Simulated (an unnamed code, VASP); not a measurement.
## NaTi3Bi2 in VASP and in the unnamed code

```
CELL_PARAMETERS angstrom
6.04626 0.00000 0.00000
-3.02313 5.23621 0.00000
0.00000 0.00000 4.62646
ATOMIC_POSITIONS crystal
Na 0.00000 0.00000 0.00000
Ti 0.50000 0.00000 0.50000
Ti 0.50000 0.50000 0.50000
Ti 0.00000 0.50000 0.50000
Bi 0.33333 0.66667 0.00000
Bi 0.66667 0.33333 0.00000
```

Alike in both runs: functional PBE; k mesh 6 × 6 × 8; occupations gaussian, width 0.1 eV; no spin polarisation.

The unnamed code relaxed the structure, and its values are those at the end. VASP's run is a single point on that final structure, the one shown.

```csv
,VASP,unnamed code
version,VASP 6.6.1,unnamed code
potentials or method,"VASP PAW PBE potentials, release 64 (Na_pv, Ti_sv, Bi_d)","scalar-relativistic, plane waves, PAW"
plane-wave cutoff (eV),520,420
valence electrons in the cell,73,75
```

```csv
,VASP,unnamed code,unnamed code less VASP
gap on the k mesh at the Fermi level (eV),none,none,-
pressure (GPa),0.0,0.0,+0.04
```

A gap of «none» marks a metal or a gap that the smearing closes. With one functional, cell and mesh, what is left measures potentials, basis and numerics. VASP's potentials hold 73 valence electrons a cell and the unnamed code's 75, so a difference there can come from the potentials and not from the codes.

Spin-orbit coupling is off throughout.

How long it took:

|  | VASP | unnamed code |
| --- | --- | --- |
| wall time | not given | 69 s |
| run on | 1 core | 1 thread |
| processor | Intel Xeon 8259CL | Arm Neoverse V2 |
| launch command | `mpirun -np 1 vasp_std > vasp.out` | `dft run input.yaml --threads 1 --pin off --max-ram 2560MiB --backend cpu --events-out ev --progress --plain --runs-dir out` |

Each time is that of a single run on a shared host, so it is rough. The unnamed code's time covers its whole relaxation, of 5 steps. The unnamed code was a development build. These times show the scale of the cost.
